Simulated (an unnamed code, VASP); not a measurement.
## MgGe2: VASP beside the unnamed code

```
Ge Mg
1.0
     5.53998   -1.90506    0.00000
     5.50299    1.79463    0.00000
    -3.21762    0.03218    6.00777
Ge Mg
4 2
Direct
  0.52923 0.52923 0.29362
  0.47077 0.47077 0.70638
  0.88039 0.88039 0.98544
  0.11961 0.11961 0.01456
  0.81529 0.81529 0.34925
  0.18471 0.18471 0.65075
```

Alike in both runs: functional PBEsol; k mesh 7 × 7 × 4; occupations fermi-dirac, width 0.05 eV; no spin polarisation.

|  | VASP | unnamed code |
| --- | --- | --- |
| version | VASP 6.6.1 | unnamed code |
| potentials or method | VASP PAW PBE potentials, release 64 (Ge_d, Mg) | unnamed-code PAW |
| plane-wave cutoff (eV) | 520 | 420 |
| valence electrons in the cell | 60 | 76 |
| task | single point | band structure |

```tsv
	VASP	unnamed code	unnamed code less VASP
gap on the k mesh at the Fermi level (eV)	none	none	-
pressure (GPa)	-2.9	-2.8	+0.06
traceless stress, the component that is largest in VASP (GPa)	-0.37	-0.36	+0.010
rms of the force components (eV/Å)	0.078	0.080	+0.0025
```

VASP's potentials were made for PBE, not for PBEsol. Atom by atom the forces differ by 0.004 eV/Å (rms over components). A gap of «none» marks a metal or a gap that the smearing closes. The functional is the same, so the differences come from potentials, cutoffs and numerics. VASP's potentials hold 60 valence electrons a cell and the unnamed code's 76, so a difference there can come from the potentials and not from the codes.

Time and hardware:

- unnamed code: 21 s of wall time on 2 threads of an Intel Xeon Platinum 8259CL (Skylake/Cascade Lake), started by `dft run input.yaml --threads 2 --pin off --max-ram 5632MiB --backend cpu --events-out ev --progress --plain --runs-dir out`.

Each time is that of a single run on a host shared with other jobs, which can slow it. A time includes anything else that the run computed. The unnamed code was a development build.
